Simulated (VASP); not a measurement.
Wanted: the native input for a VASP 6.6.1 run.

- Task: relaxation of shape and atoms at fixed volume
- Functional: PBE
- Potentials or basis: VASP PAW PBE potentials, release 64 (Mg, Cd, S)
- Cutoff: 600 eV
- k mesh: 10 × 10 × 10
- Occupations: gaussian, width 0.02 eV
- Spin: no spin polarisation
- Dipole correction: no
- Further INCAR settings: ALGO = Normal; EDIFF = 1e-06; IBRION = 2; EDIFFG = -0.01; NSW = 50; ISIF = 4

The structure of MgCd2S3 lies in POSCAR:

```
MgCd2S3
1.0
   -2.1373601709      2.1373601709      9.0296668226
    2.1373601709     -2.1373601709      9.0296668226
    2.1373601709      2.1373601709     -9.0296668226
Mg Cd S
1 2 3
Direct
    0.0000000000      0.0000000000      0.0000000000
    0.3358971210      0.3358971210      0.0000000000
    0.6641028790      0.6641028790      0.0000000000
    0.2500000000      0.7500000000      0.5000000000
    0.5778713568      0.0778713568      0.5000000000
    0.9221286432      0.4221286432      0.5000000000
```

One way to write it, as run:

INCAR

```
ALGO = Normal ; EDIFF = 1E-6
EDIFFG = -0.01 ; ENCUT = 600
GGA = PE ; IBRION = 2
ISIF = 4 ; ISMEAR = 0
KPAR = 4 ; LASPH = True
LCHARG = False ; LREAL = False
LWAVE = False ; NELM = 100
NSW = 50 ; PREC = Accurate
SIGMA = 0.02
```

KPOINTS

```
k-points
0
Gamma
  10 10 10
```

Potentials or basis: VASP PAW PBE potentials, release 64 (Mg, Cd, S).

Command:

```sh
$ cat potpaw_PBE.64/Mg/POTCAR potpaw_PBE.64/Cd/POTCAR potpaw_PBE.64/S/POTCAR > POTCAR
$ mpirun -np 4 vasp_std > vasp.out
```

It gave:

The energy gained by relaxing is 0.0 meV/atom and the ionic steps are 3. The pressure after relaxing is -4.1 GPa and the largest force after relaxing is 0.008 eV/Å. The band gap on the k mesh is 1.39 eV.

Wall time 32 min on 4 MPI ranks on Oxide Virtual Turin-like Processor, with other jobs on the host, peak memory 1.4 GiB a rank.
